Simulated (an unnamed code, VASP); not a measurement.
# One calculation of Pb, two programs

```xyz
2
Lattice="3.0982 -1.7846 0.0000 3.0982 1.7846 0.0000 -2.1570 0.0000 6.2148" Properties=species:S:1:pos:R:3 pbc="T T T"
Pb    4.0629    0.0000    4.5137
Pb   -0.0235    0.0000    1.7010
```

Alike in both runs: task single point; functional r2SCAN; k mesh 9 × 9 × 5; occupations fermi-dirac, width 0.05 eV; no spin polarisation.

```csv
,VASP,unnamed code
version,VASP 6.6.1,unnamed code
potentials or method,"VASP PAW PBE potentials, release 64 (Pb_d)",unnamed-code PAW
plane-wave cutoff (eV),520,500
valence electrons in the cell,28,28
```

```tsv
	VASP	unnamed code	unnamed code less VASP
gap on the k mesh at the Fermi level (eV)	none	none	-
pressure (GPa)	-2.5	-2.4	+0.02
traceless stress, the component that is largest in VASP (GPa)	-0.21	-0.21	+0.001
rms of the force components (eV/Å)	0.142	0.144	+0.0015
```

VASP's potentials were made for PBE, not for r2SCAN. Atom by atom the forces differ by 0.002 eV/Å (rms over components). A gap of «none» marks a metal or a gap that the smearing closes. The functional is the same, so the differences come from potentials, cutoffs and numerics.

Spin-orbit coupling is off throughout.

Time and hardware:

|  | VASP | unnamed code |
| --- | --- | --- |
| wall time | not given | 18 s |
| run on | 1 core | 2 threads |
| processor | Intel Xeon Platinum 8488C (Sapphire Rapids) | Intel Xeon at 2.5 GHz (Skylake/Cascade Lake) |
| launch command | `mpirun -np 1 vasp_std > vasp.out` | `dft run input.yaml --threads 2 --pin off --max-ram 5632MiB --backend cpu --events-out ev --progress --plain --runs-dir out` |

Each time is that of a single run on a host shared with other jobs, which can slow it. A run may also have computed things that aren't shown. The unnamed code was a development build.
